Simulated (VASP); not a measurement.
# Pd (Fmmm) in VASP: relaxation of cell and atoms with PBEsol

Aim: the relaxation of cell and atoms of Pd with PBEsol.

Everything below comes from runs of VASP 6.6.1. Logs are shortened: lines on timing, memory, paths and dates and some standing lists are left out, and cuts for length are marked.

**1. The cell of the first run**

Symmetry: Fmmm, No. 69, orthorhombic system. The conventional cell has a = 3.670 Å, b = 3.784 Å, c = 9.120 Å, α = 90.00°, β = 90.00°, γ = 90.00°. Within 3.3 Å of Pd (site symmetry mm2) lie 9 Pd at 2.53 to 2.77 Å.

**2. Relaxation of cell and atoms, PBEsol**

Contents of INCAR:

```
  PREC = Accurate
  ENCUT = 500
  EDIFF = 1E-7
  ISMEAR = 0
  SIGMA = 0.1
  LREAL = F
  LASPH = T
  NELM = 120
  ALGO = Normal
  ISIF = 3
  LWAVE = F
  LCHARG = F
  GGA = PS
  IBRION = 2
  NSW = 90
  EDIFFG = -0.04
  GGA_COMPAT = F
  NELMIN = 4
```

Contents of KPOINTS:

```
regular mesh
0
Gamma
  6 6 6
```

Contents of POSCAR:

```
Pd
1.0
    0.0000000000      1.8918541015      4.5602133798
    1.8351820128      0.0000000000      4.5602133798
    1.8351820128      1.8918541015      0.0000000000
Pd
2
Direct
    0.1387932120      0.1387932120      0.8612067880
    0.8612067880      0.8612067880      0.1387932120
```

Potentials or basis: VASP PAW PBE potentials, release 64 (Pd).

Started as:

```console
$ cat potpaw_PBE.64/Pd/POTCAR > POTCAR
$ mpirun -np 1 vasp_std > vasp.out
```

OUTCAR:

```text
PREC = Accurate
   ENCUT = 500
   EDIFF = 1E-7
   ISMEAR = 0
   LREAL = F
   LASPH = T
   NELM = 120
   ISIF = 3
   GGA = PS
   IBRION = 2
   NSW = 90
   EDIFFG = -0.04
   NELMIN = 4

 ion  position               nearest neighbor table
   1  0.139  0.139  0.861-   2 2.53   2 2.74   2 2.74   2 2.77   2 2.77
   2  0.861  0.861  0.139-   1 2.53   1 2.74   1 2.74   1 2.77   1 2.77

  LATTYP: Found a face centered orthorhombic cell.
 ALAT       =     3.6703640256
 B/A-ratio  =     1.0308809090
 C/A-ratio  =     2.4848834328

  Lattice vectors:

 A1 = (   0.0000000000,   1.8918541015,   4.5602133798)
 A2 = (   1.8351820128,   0.0000000000,   4.5602133798)
 A3 = (   1.8351820128,   1.8918541015,   0.0000000000)

Analysis of symmetry for initial positions (statically):
=====================================================================
 Subroutine PRICEL returns:
 Original cell was already a primitive cell.

 Routine SETGRP: Setting up the symmetry group for a
 face centered orthorhombic supercell.

 Subroutine GETGRP returns: Found  8 space group operations
 (whereof  8 operations were pure point group operations)
 out of a pool of  8 trial point group operations.

The static configuration has the point symmetry D_2h.

Analysis of symmetry for dynamics (positions and initial velocities):
=====================================================================
 Subroutine PRICEL returns:
 Original cell was already a primitive cell.

 Routine SETGRP: Setting up the symmetry group for a
 face centered orthorhombic supercell.

 Subroutine GETGRP returns: Found  8 space group operations
 (whereof  8 operations were pure point group operations)
 out of a pool of  8 trial point group operations.

The dynamic configuration has the point symmetry D_2h.

 Subroutine INISYM returns: Found  8 space group operations
 (whereof  8 operations are pure point group operations),
 and found     1 'primitive' translations

----------------------------------------------------------------------------------------

                                     Primitive cell

  volume of cell :      31.6652

  direct lattice vectors                    reciprocal lattice vectors
     0.000000000  1.891854102  4.560213380    -0.272452540  0.264290993  0.109643992
     1.835182013  0.000000000  4.560213380     0.272452540 -0.264290993  0.109643992
     1.835182013  1.891854102  0.000000000     0.272452540  0.264290993 -0.109643992

  length of vectors
     4.937069780  4.915632115  2.635717163     0.395097356  0.395097356  0.395097356

  position of ions in fractional coordinates (direct lattice)
     0.138793212  0.138793212  0.861206788
     0.861206788  0.861206788  0.138793212

  ion indices of the primitive-cell ions
   primitive index   ion index
                 1           1
                 2           2

----------------------------------------------------------------------------------------

 KPOINTS: regular mesh

Automatic generation of k-mesh.
 Grid dimensions read from file:
 generate k-points for:    6    6    6

 Generating k-lattice:

  Cartesian coordinates                     Fractional coordinates (reciprocal lattice)
    -0.045408757  0.044048499  0.018273999     0.166666667  0.000000000  0.000000000
     0.045408757 -0.044048499  0.018273999     0.000000000  0.166666667  0.000000000
     0.045408757  0.044048499 -0.018273999     0.000000000  0.000000000  0.166666667

  Length of vectors
     0.065849559  0.065849559  0.065849559

  Shift w.r.t. Gamma in fractional coordinates (k-lattice)
     0.000000000  0.000000000  0.000000000

 Subroutine IBZKPT returns following result:
 ===========================================

 Found     46 irreducible k-points:

 Following reciprocal coordinates:
            Coordinates               Weight
  0.000000  0.000000  0.000000      1.000000
  0.166667  0.000000  0.000000      8.000000
  0.333333 -0.000000 -0.000000      8.000000
  0.500000  0.000000  0.000000      4.000000
  0.166667  0.166667  0.000000      2.000000
  0.333333  0.166667 -0.000000      8.000000
[... 16 lines left out ...]
 -0.166667  0.166667  0.166667      8.000000
  0.500000  0.333333  0.166667      4.000000
 [... further k-points ...]
   k-points           NKPTS =     46   k-points in BZ     NKDIM =     46   number of bands    NBANDS=     14
   number of dos      NEDOS =    301   number of ions     NIONS =      2
   total plane-waves  NPLWV =  25920
   dimension x,y,z NGX =    36 NGY =   36 NGZ =   20
   dimension x,y,z NGXF=    72 NGYF=   72 NGZF=   40
   ions per type =               2
   NGX,Y,Z   is equivalent  to a cutoff of  12.12, 12.18, 12.61 a.u.
   NGXF,Y,Z  is equivalent  to a cutoff of  24.24, 24.35, 25.23 a.u.
 SYSTEM =  unknown system
   PREC   = accura    normal or accurate (medium, high low for compatibility)
   ISTART =      0    job   : 0-new  1-cont  2-samecut
   ICHARG =      2    charge: 1-file 2-atom 10-const
   ISPIN  =      1    spin polarized calculation?
   LNONCOLLINEAR =      F non collinear calculations
   LSORBIT =      F    spin-orbit coupling
   LASPH  =      T    aspherical Exc in radial PAW
   ENCUT  =  500.0 eV  36.75 Ry    6.06 a.u.   9.00  8.96  4.81*2*pi/ulx,y,z
   NELM   =    120;   NELMIN=  4; NELMDL= -5     # of ELM steps
   EDIFF  = 0.1E-06   stopping-criterion for ELM
   LREAL  =      F    real-space projection
   EDIFFG = -.4E-01   stopping-criterion for IOM
   NSW    =     90    number of steps for IOM
   IBRION =      2    ionic relax: 0-MD 1-quasi-New 2-CG
   NFREE  =      1    steps in history (QN), initial steepest desc. (CG)
   ISIF   =      3    stress and relaxation
   ISYM   =      2    0-nonsym 1-usesym 2-fastsym
   POTIM  = 0.5000    time-step for ionic-motion
   TEBEG  =    0.0;   TEEND  =   0.0 temperature during run
   PSTRESS=    0.0 pullay stress
   NELECT =      20.0000    total number of electrons
   NUPDOWN=      -1.0000    fix difference up-down
   EMIN   =  10.00;   EMAX   =-10.00  energy-range for DOS
   EFERMI =   0.00;   METHOD = LEGACY
   ISMEAR =     0;   SIGMA  =   0.10  broadening in eV -4-tet -1-fermi 0-gaus
   EFERMI_NEDOS =   21; number of points for ismear=-14 and -15
   IALGO  =     38    algorithm
   IMIX   =      4    mixing-type and parameters
     AMIX     =   0.40;   BMIX     =  1.00
     AMIX_MAG =   1.60;   BMIX_MAG =  1.00
  volume/ion in A,a.u.               =      15.83       106.84
  Fermi-wavevector in a.u.,A,eV,Ry     =   1.404616  2.654339 26.843549  1.972945
  Thomas-Fermi vector in A             =   2.527159
   LORBIT       =      0    0 simple, 1 ext, 2 COOP (PROOUT), +10 PAW based schemes
   GGA     = PS    functional components
   LHFCALC =     F    Hartree Fock is set to
   AEXX    =    0.0000 exact exchange contribution
   IVDW    =     0    specifies the selected vdW correction
   LEPSILON=     F    determine dielectric tensor
   LRPA    =     F    only Hartree local field effects (RPA)
 conjugate gradient relaxation of ions
 non-spin polarized calculation
 Gauss-broadening in eV      SIGMA  =   0.10
  energy-cutoff  :      500.00
  volume of cell :       31.67
 maximum number of plane-waves:       818
   NGX = 17   NGY = 17   NGZ =  9

--------------------------------------- Ionic step        1  -------------------------------------------

 number of electron      19.9999999 magnetization

 Free energy of the ion-electron system (eV)
  ---------------------------------------------------
  ext. energy  EPLUGINS =         0.00000000
  ---------------------------------------------------
  free energy    TOTEN  =       -11.32051813 eV

  energy without entropy =      -11.31029038  energy(sigma->0) =      -11.31540426

------------------------ aborting loop because EDIFF is reached ----------------------------------------

  FORCE on cell =-STRESS in cart. coord.  units (eV):
  Direction    XX          YY          ZZ          XY          YZ          ZX
  --------------------------------------------------------------------------------------
  -------------------------------------------------------------------------------------
  Total        0.1317087      0.0268748     -0.4840577      0.0000000      0.0000000      0.0000000
  in kB        6.6641235      1.3597983    -24.4920878      0.0000000      0.0000000      0.0000000
  external PRESSURE =      -5.4893887 kB  Pullay stress =       0.0000000 kB

 VOLUME and BASIS-vectors are now :
 -----------------------------------------------------------------------------
  energy-cutoff  :      500.00
  volume of cell :       31.67
      direct lattice vectors                 reciprocal lattice vectors
     0.000000000  1.891854102  4.560213380    -0.272452540  0.264290993  0.109643992
     1.835182013  0.000000000  4.560213380     0.272452540 -0.264290993  0.109643992
     1.835182013  1.891854102  0.000000000     0.272452540  0.264290993 -0.109643992
[... 145 lines left out ...]
 POSITION                                       TOTAL-FORCE (eV/Angst)
 -----------------------------------------------------------------------------------
      1.84426      1.89410      1.25442         0.000000      0.000000      0.031527
      1.84426      1.89410      7.79370         0.000000      0.000000     -0.031527
 -----------------------------------------------------------------------------------
    total drift:                                0.000000      0.000000      0.000000

  FREE ENERGIE OF THE ION-ELECTRON SYSTEM (eV)
  ---------------------------------------------------
  free  energy   TOTEN  =       -11.3229145979 eV

  energy  without entropy=      -11.3125259000  energy(sigma->0) =      -11.31772025

--------------------------------------- Ionic step        6  -------------------------------------------

 number of electron      19.9999998 magnetization

 Free energy of the ion-electron system (eV)
  ---------------------------------------------------
  ext. energy  EPLUGINS =         0.00000000
  ---------------------------------------------------
  free energy    TOTEN  =       -11.32312477 eV

  energy without entropy =      -11.31271324  energy(sigma->0) =      -11.31791901

 E-fermi :   8.5992     XC(G=0): -12.8740

 val. band max:        8.5817809167   @ k =   0.5000   0.5000   0.0000
 cond. band min:       8.6061147865   @ k =   0.5000   0.1667  -0.0000
 fundamental gap:      0.0243338699
 Fermi energy:         8.5992167971

 k-point     1 :       0.0000    0.0000    0.0000
  band No.  band energies     occupation
      1       1.8110      2.00000
      2       3.9037      2.00000
      3       3.9375      2.00000
      4       4.6432      2.00000
      5       5.1487      2.00000
      6       7.0286      2.00000
      7       7.1542      2.00000
      8       7.6569      2.00000
      9       7.6903      2.00000
     10       8.1078      2.00000
     11       8.6895      0.20171
     12      10.0582      0.00000
     13      15.5541      0.00000
     14      26.4913      0.00000

 k-point     2 :       0.1667    0.0000    0.0000
  band No.  band energies     occupation
      1       2.5176      2.00000
      2       4.0517      2.00000
      3       4.5566      2.00000
      4       4.9075      2.00000
      5       5.5317      2.00000
      6       6.1999      2.00000
      7       6.9327      2.00000
      8       7.0178      2.00000
      9       7.4433      2.00000
     10       8.1156      2.00000
[... 362 lines left out ...]
 k-point    24 :       0.5000    0.3333    0.1667
  band No.  band energies     occupation
      1       3.7669      2.00000
      2       4.1631      2.00000
      3       4.5156      2.00000
      4       5.1426      2.00000
      5       5.5296      2.00000
      6       5.9444      2.00000
      7       6.5956      2.00000
      8       7.0516      2.00000
      9       7.5132      2.00000
     10       8.2474      2.00000
     11       8.4401      1.97557
     12      10.0844      0.00000
     13      20.6889      0.00000
     14      21.5576      0.00000

 [... further k-points ...]
[... 5 lines left out ...]
  --------------------------------------------------------------------------------------
  -------------------------------------------------------------------------------------
  Total        0.0245332     -0.0667607      0.0056567      0.0000000      0.0000000      0.0000000
  in kB        1.2441660     -3.3856774      0.2868704      0.0000000      0.0000000      0.0000000
  external PRESSURE =      -0.6182136 kB  Pullay stress =       0.0000000 kB

 VOLUME and BASIS-vectors are now :
 -----------------------------------------------------------------------------
  energy-cutoff  :      500.00
  volume of cell :       31.59
      direct lattice vectors                 reciprocal lattice vectors
    -0.000000000  1.891088304  4.520668702    -0.270600586  0.264398018  0.110603106
     1.847741747 -0.000000000  4.520668702     0.270600586 -0.264398018  0.110603106
     1.847741747  1.891088304  0.000000000     0.270600586  0.264398018 -0.110603106

 POSITION                                       TOTAL-FORCE (eV/Angst)
 -----------------------------------------------------------------------------------
      1.84774      1.89109      1.25533         0.000000      0.000000     -0.007799
      1.84774      1.89109      7.78601         0.000000      0.000000      0.007799
 -----------------------------------------------------------------------------------
    total drift:                                0.000000     -0.000000      0.000000

  FREE ENERGIE OF THE ION-ELECTRON SYSTEM (eV)
  ---------------------------------------------------
  free  energy   TOTEN  =       -11.3231247747 eV

  energy  without entropy=      -11.3127132383  energy(sigma->0) =      -11.31791901

 reached required accuracy - stopping structural energy minimisation
```

It took 70 s on 1 thread of Intel Xeon (Emerald Rapids), shared host; peak memory 0.18 GiB.

Results:

```
Free energy                           : -11.3231 eV
Relaxed volume                        : 15.80 Å³/atom
Relaxed cell                          : a = 4.900 Å, b = 4.884 Å, c = 2.644 Å, α = 74.67°, β = 73.98°, γ = 31.36°
Space group after relaxing (to 0.1 Å) : Fmmm (No. 69)
Energy gained by relaxing             : 1.3 meV/atom
Ionic steps                           : 6
Pressure after relaxing               : -0.1 GPa
Largest force after relaxing          : 0.008 eV/Å
Band gap on the k mesh                : zero (bands 10 and 11 overlap by 1.43 eV)
```

Forces on the atoms (eV/Å):
```
Pd   0.000  0.000 -0.008
Pd   0.000  0.000  0.008
```

Step by step:
```tsv
step	energy change (eV)	largest force (eV/Å)	pressure (GPa)	volume (Å³)
1	0.0000	0.0716	-0.55	31.67
2	-0.0015	0.0909	0.88	31.42
3	-0.0022	0.0284	0.35	31.50
4	-0.0024	0.0322	-0.30	31.63
5	-0.0024	0.0315	-0.19	31.61
6	-0.0026	0.0078	-0.06	31.59
```

Final structure:
```cif
data_structure
_symmetry_space_group_name_H-M 'P 1'
_symmetry_Int_Tables_number 1
_cell_length_a 4.9003
_cell_length_b 4.8837
_cell_length_c 2.6439
_cell_angle_alpha 74.668
_cell_angle_beta 73.977
_cell_angle_gamma 31.355
_cell_volume 31.59
loop_
_atom_site_label
_atom_site_type_symbol
_atom_site_fract_x
_atom_site_fract_y
_atom_site_fract_z
_atom_site_occupancy
Pd1 Pd 0.13884 0.13884 0.86116 1
Pd2 Pd 0.86116 0.86116 0.13884 1
```

Levels at points of the mesh, in eV from the Fermi level:
| k point | band 6 | band 7 | band 8 | band 9 | band 10 | band 11 | band 12 | band 13 | band 14 |
| --- | --- | --- | --- | --- | --- | --- | --- | --- | --- |
| (0.00, 0.00, 0.00) | -1.57 | -1.45 | -0.94 | -0.91 | -0.49 | 0.09 | 1.46 | 6.95 | 17.89 |
| (0.50, 0.00, 0.00) | -1.98 | -1.61 | -1.23 | -0.82 | -0.20 | 2.04 | 3.54 | 4.68 | 9.67 |
| (0.50, 0.50, 0.00) | -2.42 | -2.30 | -1.27 | -0.39 | -0.02 | 0.17 | 0.22 | 12.65 | 15.07 |
| (0.50, 0.00, 0.50) | -2.31 | -0.54 | 0.32 | 0.86 | 0.90 | 4.31 | 8.07 | 9.50 | 10.93 |
| (0.00, 0.50, 0.50) | -2.29 | -0.48 | 0.29 | 0.83 | 0.93 | 4.81 | 7.58 | 9.03 | 10.75 |

Caveat: the k points lie up to 0.41 Å⁻¹ apart in the final cell, too coarse for converged energies and pressures of a metal; the PAW data sets were made with another functional, which shifts forces and pressure a little.

The gap in the log of VASP goes by the Fermi energy; the results here count the filled bands.